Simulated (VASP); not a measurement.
# BaZrO3 (Pm-3m) in VASP: notebook, part 2 of 2

VASP 6.6.1. The steps go on from the part before.

### 3 Single point, LDA

INCAR

```
PREC     = Accurate       # precision mode
ENCUT    = 1340           # plane-wave cutoff, eV
EDIFF    = 1E-6           # SCF threshold, eV
ISMEAR   = 0              # smearing method
SIGMA    = 0.02           # smearing width, eV
LREAL    = F              # projectors in reciprocal space
LASPH    = T              # aspherical terms in the spheres
NELM     = 120            # most SCF steps
ALGO     = Normal         # electronic algorithm
ISIF     = 2              # what is computed and relaxed
LWAVE    = F              # write WAVECAR
LCHARG   = T              # write CHGCAR
GGA      = CA             # functional
LELF     = T              # ELF
LVHAR    = T            
NBANDS   = 28             # bands
GGA_COMPAT= F
```

KPOINTS

```
Automatic mesh
0
Gamma
  6 6 6
```

POSCAR

```
BaZrO3
1.0
    4.1475222539      0.0000000000      0.0000000000
    0.0000000000      4.1475222539      0.0000000000
    0.0000000000      0.0000000000      4.1475222539
Ba Zr O
1 1 3
Direct
    0.0000000000      0.0000000000      0.0000000000
    0.5000000000      0.5000000000      0.5000000000
    0.5000000000      0.5000000000      0.0000000000
    0.0000000000      0.5000000000      0.5000000000
    0.5000000000      0.0000000000      0.5000000000
```

Potentials or basis: VASP PAW LDA potentials, release 64 (Ba_sv, Zr_sv, O_h).

Command:

```console
> cat potpaw_LDA.64/Ba_sv/POTCAR potpaw_LDA.64/Zr_sv/POTCAR potpaw_LDA.64/O_h/POTCAR > POTCAR
> mpirun -np 1 vasp_std > vasp.out
```

OUTCAR:

```text
PREC = Accurate
   ENCUT = 1340
   EDIFF = 1E-6
   ISMEAR = 0
   LREAL = F
   LASPH = T
   NELM = 120
   ISIF = 2
   GGA = CA

 ion  position               nearest neighbor table
   1  0.000  0.000  0.000-   3 2.93   4 2.93   5 2.93   4 2.93   5 2.93   3 2.93   4 2.93   4 2.93
                             3 2.93   5 2.93   5 2.93   3 2.93   2 3.59   2 3.59   2 3.59   2 3.59
   2  0.500  0.500  0.500-   3 2.07   4 2.07   5 2.07   3 2.07   5 2.07   4 2.07   1 3.59   1 3.59
                             1 3.59   1 3.59   1 3.59   1 3.59   1 3.59   1 3.59
   3  0.500  0.500  0.000-   2 2.07   2 2.07   1 2.93   1 2.93   1 2.93   1 2.93
   4  0.000  0.500  0.500-   2 2.07   2 2.07   1 2.93   1 2.93   1 2.93   1 2.93
   5  0.500  0.000  0.500-   2 2.07   2 2.07   1 2.93   1 2.93   1 2.93   1 2.93

  LATTYP: Found a simple cubic cell.
 ALAT       =     4.1475222539

  Lattice vectors:

 A1 = (   4.1475222539,   0.0000000000,   0.0000000000)
 A2 = (   0.0000000000,   4.1475222539,   0.0000000000)
 A3 = (   0.0000000000,   0.0000000000,   4.1475222539)

Analysis of symmetry for initial positions (statically):
=====================================================================
 Subroutine PRICEL returns:
 Original cell was already a primitive cell.

 Routine SETGRP: Setting up the symmetry group for a
 simple cubic supercell.

 Subroutine GETGRP returns: Found 48 space group operations
 (whereof 48 operations were pure point group operations)
 out of a pool of 48 trial point group operations.

The static configuration has the point symmetry O_h .

Analysis of symmetry for dynamics (positions and initial velocities):
=====================================================================
 Subroutine PRICEL returns:
 Original cell was already a primitive cell.

 Routine SETGRP: Setting up the symmetry group for a
 simple cubic supercell.

 Subroutine GETGRP returns: Found 48 space group operations
 (whereof 48 operations were pure point group operations)
 out of a pool of 48 trial point group operations.

The dynamic configuration has the point symmetry O_h .

 Subroutine INISYM returns: Found 48 space group operations
 (whereof 48 operations are pure point group operations),
 and found     1 'primitive' translations

----------------------------------------------------------------------------------------

                                     Primitive cell

  volume of cell :      71.3454

  direct lattice vectors                    reciprocal lattice vectors
     4.147522254  0.000000000  0.000000000     0.241107808  0.000000000  0.000000000
     0.000000000  4.147522254  0.000000000     0.000000000  0.241107808  0.000000000
     0.000000000  0.000000000  4.147522254     0.000000000  0.000000000  0.241107808

  length of vectors
     4.147522254  4.147522254  4.147522254     0.241107808  0.241107808  0.241107808

  position of ions in fractional coordinates (direct lattice)
     0.000000000  0.000000000  0.000000000
     0.500000000  0.500000000  0.500000000
     0.500000000  0.500000000  0.000000000
     0.000000000  0.500000000  0.500000000
     0.500000000  0.000000000  0.500000000

  ion indices of the primitive-cell ions
   primitive index   ion index
                 1           1
[... 29 lines left out ...]
 Found     20 irreducible k-points:

 Following reciprocal coordinates:
            Coordinates               Weight
  0.000000  0.000000  0.000000      1.000000
  0.166667  0.000000  0.000000      6.000000
  0.333333  0.000000  0.000000      6.000000
  0.500000  0.000000  0.000000      3.000000
  0.166667  0.166667  0.000000     12.000000
  0.333333  0.166667  0.000000     24.000000
[... 12 lines left out ...]
  0.500000  0.500000  0.333333      6.000000
  0.500000  0.500000  0.500000      1.000000
   k-points           NKPTS =     20   k-points in BZ     NKDIM =     20   number of bands    NBANDS=     28
   number of dos      NEDOS =    301   number of ions     NIONS =      5
   total plane-waves  NPLWV = 125000
   dimension x,y,z NGX =    50 NGY =   50 NGZ =   50
   dimension x,y,z NGXF=   100 NGYF=  100 NGZF=  100
   ions per type =               1   1   3
   NGX,Y,Z   is equivalent  to a cutoff of  20.04, 20.04, 20.04 a.u.
   NGXF,Y,Z  is equivalent  to a cutoff of  40.08, 40.08, 40.08 a.u.
 SYSTEM =  unknown system
   PREC   = accura    normal or accurate (medium, high low for compatibility)
   ISTART =      0    job   : 0-new  1-cont  2-samecut
   ICHARG =      2    charge: 1-file 2-atom 10-const
   ISPIN  =      1    spin polarized calculation?
   LNONCOLLINEAR =      F non collinear calculations
   LSORBIT =      F    spin-orbit coupling
   LASPH  =      T    aspherical Exc in radial PAW
   ENCUT  = 1340.0 eV  98.49 Ry    9.92 a.u.  12.38 12.38 12.38*2*pi/ulx,y,z
   NELM   =    120;   NELMIN=  2; NELMDL= -5     # of ELM steps
   EDIFF  = 0.1E-05   stopping-criterion for ELM
   LREAL  =      F    real-space projection
   EDIFFG = 0.1E-04   stopping-criterion for IOM
   NSW    =      0    number of steps for IOM
   IBRION =     -1    ionic relax: 0-MD 1-quasi-New 2-CG
   NFREE  =      0    steps in history (QN), initial steepest desc. (CG)
   ISIF   =      2    stress and relaxation
   ISYM   =      2    0-nonsym 1-usesym 2-fastsym
   POTIM  = 0.5000    time-step for ionic-motion
   TEBEG  =    0.0;   TEEND  =   0.0 temperature during run
   PSTRESS=    0.0 pullay stress
   NELECT =      40.0000    total number of electrons
   NUPDOWN=      -1.0000    fix difference up-down
   EMIN   =  10.00;   EMAX   =-10.00  energy-range for DOS
   EFERMI =   0.00;   METHOD = LEGACY
   ISMEAR =     0;   SIGMA  =   0.02  broadening in eV -4-tet -1-fermi 0-gaus
   EFERMI_NEDOS =   21; number of points for ismear=-14 and -15
   IALGO  =     38    algorithm
   IMIX   =      4    mixing-type and parameters
     AMIX     =   0.40;   BMIX     =  1.00
     AMIX_MAG =   1.60;   BMIX_MAG =  1.00
  volume/ion in A,a.u.               =      14.27        96.29
  Fermi-wavevector in a.u.,A,eV,Ry     =   1.349914  2.550968 24.793459  1.822268
  Thomas-Fermi vector in A             =   2.477462
   LORBIT       =      0    0 simple, 1 ext, 2 COOP (PROOUT), +10 PAW based schemes
   GGA     = CA    functional components
   LHFCALC =     F    Hartree Fock is set to
   AEXX    =    0.0000 exact exchange contribution
   IVDW    =     0    specifies the selected vdW correction
   LEPSILON=     F    determine dielectric tensor
   LRPA    =     F    only Hartree local field effects (RPA)
 non-spin polarized calculation
 Gauss-broadening in eV      SIGMA  =   0.02
  energy-cutoff  :     1340.00
  volume of cell :       71.35
 maximum number of plane-waves:      8025
 NGX is ok and might be reduce to    50
   NGX = 25   NGY = 25   NGZ = 25

 number of electron      39.9999996 magnetization

 Free energy of the ion-electron system (eV)
  ---------------------------------------------------
  ext. energy  EPLUGINS =         0.00000000
  ---------------------------------------------------
  free energy    TOTEN  =       -45.76458685 eV

  energy without entropy =      -45.76458685  energy(sigma->0) =      -45.76458685

 E-fermi :   4.2873     XC(G=0): -11.3980

 val. band max:        4.0254086074   @ k =   0.5000   0.5000   0.5000
 cond. band min:       7.1635788390   @ k =   0.0000   0.0000   0.0000
 fundamental gap:      3.1381702316
 Fermi energy:         4.2872894337

 k-point     1 :       0.0000    0.0000    0.0000
  band No.  band energies     occupation
      1     -42.4386      2.00000
      2     -21.0140      2.00000
      3     -20.8231      2.00000
      4     -20.8231      2.00000
      5     -20.8231      2.00000
      6     -12.0788      2.00000
[... 609 lines left out ...]
     27      13.4136      0.00000
     28      13.4136      0.00000

------------------------ aborting loop because EDIFF is reached ----------------------------------------

  FORCE on cell =-STRESS in cart. coord.  units (eV):
  Direction    XX          YY          ZZ          XY          YZ          ZX
  --------------------------------------------------------------------------------------
  -------------------------------------------------------------------------------------
  Total        0.5939980      0.5939980      0.5939980     -0.0000000     -0.0000000      0.0000000
  in kB       13.3391874     13.3391874     13.3391874     -0.0000000     -0.0000000      0.0000000
  external PRESSURE =      13.3391874 kB  Pullay stress =       0.0000000 kB

 VOLUME and BASIS-vectors are now :
 -----------------------------------------------------------------------------
  energy-cutoff  :     1340.00
  volume of cell :       71.35
      direct lattice vectors                 reciprocal lattice vectors
     4.147522254  0.000000000  0.000000000     0.241107808  0.000000000  0.000000000
     0.000000000  4.147522254  0.000000000     0.000000000  0.241107808  0.000000000
     0.000000000  0.000000000  4.147522254     0.000000000  0.000000000  0.241107808

 POSITION                                       TOTAL-FORCE (eV/Angst)
 -----------------------------------------------------------------------------------
      0.00000      0.00000      0.00000         0.000000      0.000000      0.000000
      2.07376      2.07376      2.07376         0.000000      0.000000      0.000000
      2.07376      2.07376      0.00000         0.000000      0.000000      0.000000
      0.00000      2.07376      2.07376         0.000000      0.000000      0.000000
      2.07376      0.00000      2.07376         0.000000      0.000000      0.000000
 -----------------------------------------------------------------------------------
    total drift:                                0.000000     -0.000000      0.000000

  FREE ENERGIE OF THE ION-ELECTRON SYSTEM (eV)
  ---------------------------------------------------
  free  energy   TOTEN  =       -45.7645868496 eV

  energy  without entropy=      -45.7645868496  energy(sigma->0) =      -45.76458685
```

Wall time 2.1 min (1 thread of Intel Xeon Platinum 8488C (Sapphire Rapids), shared host); peak memory 0.4 GiB.

Results:

| Item | Value |
| --- | --- |
| Free energy | -45.7646 eV |
| Pressure | 1.3 GPa |
| Band gap on the k mesh | 3.14 eV (least direct gap 3.31 eV) |

Caveat: spin-orbit coupling is left out, which moves the levels of the heavy elements. A k mesh can miss the band edges.
